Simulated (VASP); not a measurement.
# CeSiPt3 (P4mm) in VASP: single point with PBE

Aim: the single point of CeSiPt3 with PBE.

All numbers are computed with VASP 6.6.1; they aren't measurements. Logs are shortened: lines on timing, memory, paths and dates and some standing lists are left out, and cuts for length are marked.

### Step 1. The cell of the first run

The structure is tetragonal, space group P4mm (No. 99). Conventional cell: a = 4.071 Å, b = 4.071 Å, c = 5.546 Å, α = 90.00°, β = 90.00°, γ = 90.00°. Within 3.9 Å of Ce (site symmetry 4mm) lie 12 Pt at 2.98 to 3.47 Å and 4 Si at 3.26 Å. Within 3.2 Å of Pt (site symmetry 2mm) lie 2 Si at 2.40 Å and 6 Pt at 2.82 to 2.88 Å. Pt (site symmetry 4mm) has 1 Si at 2.32 Å and 4 Pt at 2.82 Å and 4 Ce at 2.98 Å within 3.1 Å. Within 3.1 Å of Si (site symmetry 4mm) lie 5 Pt at 2.32 to 2.40 Å.

### Step 2. Single point, PBE

Contents of INCAR:

```
SYSTEM = CeSiPt3
ALGO = Normal ; EDIFF = 1E-6
ENCUT = 500 ; GGA = PE
GGA_COMPAT = .FALSE. ; ISIF = 2
ISMEAR = 0 ; LASPH = .TRUE.
LCHARG = .FALSE. ; LMAXMIX = 6
LREAL = .FALSE. ; LWAVE = .FALSE.
NBANDS = 31 ; NELM = 200
PREC = Accurate ; SIGMA = 0.05
```

Contents of KPOINTS:

```
k-points
0
G
  8 8 6
  0 0 0
```

Contents of POSCAR:

```
CeSiPt3
1.0
    4.0705687701      0.0000000000      0.0000000000
    0.0000000000      4.0705687701      0.0000000000
    0.0000000000      0.0000000000      5.5464975390
Ce Pt Si
1 3 1
Direct
    0.5000000000      0.5000000000      0.7302226148
    0.5000000000      0.0000000000      0.2372394862
    0.0000000000      0.5000000000      0.2372394862
    0.0000000000      0.0000000000      0.5891448207
    0.0000000000      0.0000000000      0.0065535822
```

Potentials or basis: VASP PAW PBE potentials, release 64 (Ce, Pt, Si).

Run with:

```
> cat potpaw_PBE.64/Ce/POTCAR potpaw_PBE.64/Pt/POTCAR potpaw_PBE.64/Si/POTCAR > POTCAR
> mpirun -np 1 vasp_std > vasp.out
```

OUTCAR:

```text
SYSTEM = CeSiPt3
   EDIFF = 1E-6
   ENCUT = 500
   GGA = PE
   ISIF = 2
   ISMEAR = 0
   LASPH = .TRUE.
   LREAL = .FALSE.
   NELM = 200
   PREC = Accurate

 ion  position               nearest neighbor table
   1  0.500  0.500  0.730-   4 2.98   4 2.98   4 2.98   4 2.98
   2  0.500  0.000  0.237-   5 2.40   5 2.40   4 2.82   4 2.82   3 2.88   3 2.88   3 2.88   3 2.88

   3  0.000  0.500  0.237-   5 2.40   5 2.40   4 2.82   4 2.82   2 2.88   2 2.88   2 2.88   2 2.88

   4  0.000  0.000  0.589-   5 2.32   3 2.82   2 2.82   3 2.82   2 2.82   1 2.98   1 2.98   1 2.98
                             1 2.98   5 3.23
   5  0.000  0.000  0.007-   4 2.32   3 2.40   2 2.40   3 2.40   2 2.40   4 3.23

  LATTYP: Found a simple tetragonal cell.
 ALAT       =     4.0705687701
 C/A-ratio  =     1.3625853910

  Lattice vectors:

 A1 = (   4.0705687701,   0.0000000000,   0.0000000000)
 A2 = (   0.0000000000,   4.0705687701,   0.0000000000)
 A3 = (   0.0000000000,   0.0000000000,   5.5464975390)

Analysis of symmetry for initial positions (statically):
=====================================================================
 Subroutine PRICEL returns:
 Original cell was already a primitive cell.

 Routine SETGRP: Setting up the symmetry group for a
 simple tetragonal supercell.

 Subroutine GETGRP returns: Found  8 space group operations
 (whereof  8 operations were pure point group operations)
 out of a pool of 16 trial point group operations.

The static configuration has the point symmetry C_4v.

Analysis of symmetry for dynamics (positions and initial velocities):
=====================================================================
 Subroutine PRICEL returns:
 Original cell was already a primitive cell.

 Routine SETGRP: Setting up the symmetry group for a
 simple tetragonal supercell.

 Subroutine GETGRP returns: Found  8 space group operations
 (whereof  8 operations were pure point group operations)
 out of a pool of 16 trial point group operations.

The dynamic configuration has the point symmetry C_4v.

 Subroutine INISYM returns: Found  8 space group operations
 (whereof  8 operations are pure point group operations),
 and found     1 'primitive' translations

----------------------------------------------------------------------------------------

                                     Primitive cell

  volume of cell :      91.9029

  direct lattice vectors                    reciprocal lattice vectors
     4.070568770  0.000000000  0.000000000     0.245665915  0.000000000  0.000000000
     0.000000000  4.070568770  0.000000000     0.000000000  0.245665915  0.000000000
     0.000000000  0.000000000  5.546497539     0.000000000  0.000000000  0.180293959

  length of vectors
     4.070568770  4.070568770  5.546497539     0.245665915  0.245665915  0.180293959

  position of ions in fractional coordinates (direct lattice)
     0.500000000  0.500000000  0.730222615
     0.500000000  0.000000000  0.237239486
     0.000000000  0.500000000  0.237239486
     0.000000000  0.000000000  0.589144821
     0.000000000  0.000000000  0.006553582

  ion indices of the primitive-cell ions
   primitive index   ion index
                 1           1
                 2           2
                 3           3
                 4           4
                 5           5

----------------------------------------------------------------------------------------

 KPOINTS: k-points

Automatic generation of k-mesh.
 Grid dimensions read from file:
 generate k-points for:    8    8    6

 Generating k-lattice:

  Cartesian coordinates                     Fractional coordinates (reciprocal lattice)
     0.030708239  0.000000000  0.000000000     0.125000000  0.000000000  0.000000000
     0.000000000  0.030708239  0.000000000     0.000000000  0.125000000  0.000000000
     0.000000000  0.000000000  0.030048993     0.000000000  0.000000000  0.166666667

  Length of vectors
     0.030708239  0.030708239  0.030048993

  Shift w.r.t. Gamma in fractional coordinates (k-lattice)
     0.000000000  0.000000000  0.000000000

 Subroutine IBZKPT returns following result:
 ===========================================

 Found     60 irreducible k-points:

 Following reciprocal coordinates:
            Coordinates               Weight
  0.000000  0.000000  0.000000      1.000000
  0.125000  0.000000  0.000000      4.000000
  0.250000  0.000000  0.000000      4.000000
  0.375000  0.000000  0.000000      4.000000
  0.500000  0.000000  0.000000      2.000000
  0.125000  0.125000  0.000000      4.000000
[... 16 lines left out ...]
  0.375000  0.125000  0.166667     16.000000
  0.500000  0.125000  0.166667      8.000000
 [... further k-points ...]
   k-points           NKPTS =     60   k-points in BZ     NKDIM =     60   number of bands    NBANDS=     31
   number of dos      NEDOS =    301   number of ions     NIONS =      5
   total plane-waves  NPLWV =  36000
   dimension x,y,z NGX =    30 NGY =   30 NGZ =   40
   dimension x,y,z NGXF=    60 NGYF=   60 NGZF=   80
   ions per type =               1   3   1
   NGX,Y,Z   is equivalent  to a cutoff of  12.25, 12.25, 11.99 a.u.
   NGXF,Y,Z  is equivalent  to a cutoff of  24.50, 24.50, 23.98 a.u.
 SYSTEM =  CeSiPt3
   PREC   = accura    normal or accurate (medium, high low for compatibility)
   ISTART =      0    job   : 0-new  1-cont  2-samecut
   ICHARG =      2    charge: 1-file 2-atom 10-const
   ISPIN  =      1    spin polarized calculation?
   LNONCOLLINEAR =      F non collinear calculations
   LSORBIT =      F    spin-orbit coupling
   LASPH  =      T    aspherical Exc in radial PAW
   ENCUT  =  500.0 eV  36.75 Ry    6.06 a.u.   7.42  7.42 10.11*2*pi/ulx,y,z
   NELM   =    200;   NELMIN=  2; NELMDL= -5     # of ELM steps
   EDIFF  = 0.1E-05   stopping-criterion for ELM
   LREAL  =      F    real-space projection
   EDIFFG = 0.1E-04   stopping-criterion for IOM
   NSW    =      0    number of steps for IOM
   IBRION =     -1    ionic relax: 0-MD 1-quasi-New 2-CG
   NFREE  =      0    steps in history (QN), initial steepest desc. (CG)
   ISIF   =      2    stress and relaxation
   ISYM   =      2    0-nonsym 1-usesym 2-fastsym
   POTIM  = 0.5000    time-step for ionic-motion
   TEBEG  =    0.0;   TEEND  =   0.0 temperature during run
   PSTRESS=    0.0 pullay stress
   NELECT =      46.0000    total number of electrons
   NUPDOWN=      -1.0000    fix difference up-down
   EMIN   =  10.00;   EMAX   =-10.00  energy-range for DOS
   EFERMI =   0.00;   METHOD = LEGACY
   ISMEAR =     0;   SIGMA  =   0.05  broadening in eV -4-tet -1-fermi 0-gaus
   EFERMI_NEDOS =   21; number of points for ismear=-14 and -15
   IALGO  =     38    algorithm
   IMIX   =      4    mixing-type and parameters
     AMIX     =   0.40;   BMIX     =  1.00
     AMIX_MAG =   1.60;   BMIX_MAG =  1.00
  volume/ion in A,a.u.               =      18.38       124.04
  Fermi-wavevector in a.u.,A,eV,Ry     =   1.299824  2.456311 22.987608  1.689542
  Thomas-Fermi vector in A             =   2.431062
   LORBIT       =      0    0 simple, 1 ext, 2 COOP (PROOUT), +10 PAW based schemes
   GGA     = PE    functional components
   LHFCALC =     F    Hartree Fock is set to
   AEXX    =    0.0000 exact exchange contribution
   IVDW    =     0    specifies the selected vdW correction
   LEPSILON=     F    determine dielectric tensor
   LRPA    =     F    only Hartree local field effects (RPA)
 non-spin polarized calculation
 Gauss-broadening in eV      SIGMA  =   0.05
  energy-cutoff  :      500.00
  volume of cell :       91.90
 maximum number of plane-waves:      2373
 NGX is ok and might be reduce to    30

 number of electron      45.9999993 magnetization

 Free energy of the ion-electron system (eV)
  ---------------------------------------------------
  ext. energy  EPLUGINS =         0.00000000
  ---------------------------------------------------
  free energy    TOTEN  =       -34.93099294 eV

  energy without entropy =      -34.92531916  energy(sigma->0) =      -34.92815605

 E-fermi :   9.6703     XC(G=0): -11.9902

 val. band max:        9.6629603212   @ k =   0.2500   0.1250   0.3333
 cond. band min:       9.6781925499   @ k =   0.5000   0.1250   0.0000
 fundamental gap:      0.0152322286
 Fermi energy:         9.6702968148

 k-point     1 :       0.0000    0.0000    0.0000
  band No.  band energies     occupation
      1     -24.9841      2.00000
      2      -7.7877      2.00000
      3      -7.6708      2.00000
      4      -7.6708      2.00000
      5      -1.2696      2.00000
      6       3.3778      2.00000
[... 23 lines left out ...]
     30      10.7554      0.00000
     31      10.7554      0.00000

 k-point     2 :       0.1250    0.0000    0.0000
  band No.  band energies     occupation
      1     -24.9804      2.00000
      2      -7.7803      2.00000
      3      -7.7388      2.00000
      4      -7.6725      2.00000
      5      -1.1208      2.00000
      6       3.5213      2.00000
[... 23 lines left out ...]
     30      10.3794      0.00000
     31      10.9084      0.00000

 k-point     3 :       0.2500    0.0000    0.0000
  band No.  band energies     occupation
      1     -24.9718      2.00000
      2      -7.8989      2.00000
      3      -7.7599      2.00000
      4      -7.6766      2.00000
      5      -0.7287      2.00000
      6       3.6793      2.00000
[... 23 lines left out ...]
     30      10.1749      0.00000
     31      10.9050      0.00000

 k-point     4 :       0.3750    0.0000    0.0000
  band No.  band energies     occupation
      1     -24.9632      2.00000
      2      -8.0496      2.00000
      3      -7.7406      2.00000
      4      -7.6806      2.00000
      5      -0.2669      2.00000
      6       3.6813      2.00000
[... 635 lines left out ...]
     30      10.4297      0.00000
     31      10.7939      0.00000

 k-point    23 :       0.3750    0.1250    0.1667
  band No.  band energies     occupation
      1     -24.9607      2.00000
      2      -8.0311      2.00000
      3      -7.7492      2.00000
      4      -7.7217      2.00000
      5      -0.0993      2.00000
      6       3.4115      2.00000
[... 23 lines left out ...]
     30      10.4123      0.00000
     31      10.7221      0.00000

 k-point    24 :       0.5000    0.1250    0.1667
  band No.  band energies     occupation
      1     -24.9574      2.00000
      2      -8.0873      2.00000
      3      -7.7457      2.00000
      4      -7.7160      2.00000
      5       0.0997      2.00000
      6       3.6345      2.00000
[... 23 lines left out ...]
     30      10.3669      0.00000
     31      10.4775      0.00000

 [... further k-points ...]
[... 5 lines left out ...]
  --------------------------------------------------------------------------------------
  -------------------------------------------------------------------------------------
  Total       -0.1512159     -0.1512159     -0.1704764      0.0000000      0.0000000      0.0000000
  in kB       -2.6362045     -2.6362045     -2.9719796      0.0000000      0.0000000      0.0000000
  external PRESSURE =      -2.7481295 kB  Pullay stress =       0.0000000 kB

 VOLUME and BASIS-vectors are now :
 -----------------------------------------------------------------------------
  energy-cutoff  :      500.00
  volume of cell :       91.90
      direct lattice vectors                 reciprocal lattice vectors
     4.070568770  0.000000000  0.000000000     0.245665915  0.000000000  0.000000000
     0.000000000  4.070568770  0.000000000     0.000000000  0.245665915  0.000000000
     0.000000000  0.000000000  5.546497539     0.000000000  0.000000000  0.180293959

 POSITION                                       TOTAL-FORCE (eV/Angst)
 -----------------------------------------------------------------------------------
      2.03528      2.03528      4.05018        -0.000000      0.000000     -0.004251
      2.03528      0.00000      1.31585        -0.000000     -0.000000      0.013257
      0.00000      2.03528      1.31585         0.000000     -0.000000      0.013257
      0.00000      0.00000      3.26769         0.000000     -0.000000     -0.012114
      0.00000      0.00000      0.03635        -0.000000     -0.000000     -0.010148
 -----------------------------------------------------------------------------------
    total drift:                                0.000000      0.000000      0.000098

  FREE ENERGIE OF THE ION-ELECTRON SYSTEM (eV)
  ---------------------------------------------------
  free  energy   TOTEN  =       -34.9309929437 eV

  energy  without entropy=      -34.9253191577  energy(sigma->0) =      -34.92815605
```

It took 2.4 min on 1 thread of AMD EPYC 7R43 (Zen 3), shared host; peak memory 0.28 GiB.

What came out:

```
Free energy            : -34.9310 eV
Pressure               : -0.3 GPa
Largest force          : 0.013 eV/Å
Band gap on the k mesh : zero (bands 23 and 24 overlap by 0.51 eV)
```

Forces in eV/Å, atoms in the order of the input:
```
Ce   0.000  0.000 -0.004
Pt   0.000  0.000  0.013
Pt   0.000  0.000  0.013
Pt   0.000  0.000 -0.012
Si   0.000  0.000 -0.010
```

Levels at points of the mesh, in eV from the Fermi level:
```
           k point  band 19  band 20  band 21  band 22  band 23  band 24  band 25  band 26  band 27  band 28
(0.00, 0.00, 0.00)    -1.88    -1.63    -1.53    -0.28    -0.22    -0.22     0.14     0.37     0.37     0.38
(0.50, 0.00, 0.00)    -2.36    -2.35    -2.24    -1.29     0.02     0.07     0.29     0.32     0.36     0.48
(0.50, 0.50, 0.00)    -2.56    -1.86    -1.82    -0.95    -0.31    -0.31     0.28     0.28     0.40     0.44
(0.00, 0.00, 0.50)    -2.39    -1.63    -0.28     0.08     0.19     0.19     0.31     0.39     0.40     0.42
(0.50, 0.00, 0.50)    -2.49    -2.46    -2.37    -1.76    -1.20     0.23     0.27     0.33     0.37     0.43
(0.50, 0.50, 0.50)    -2.47    -1.82    -1.73    -0.43    -0.43    -0.02     0.25     0.25     0.34     0.45
```

Caveat: spin-orbit coupling is left out, which moves the levels of the heavy elements; semilocal functionals describe open f shells poorly, which spoils levels, moments and volumes.
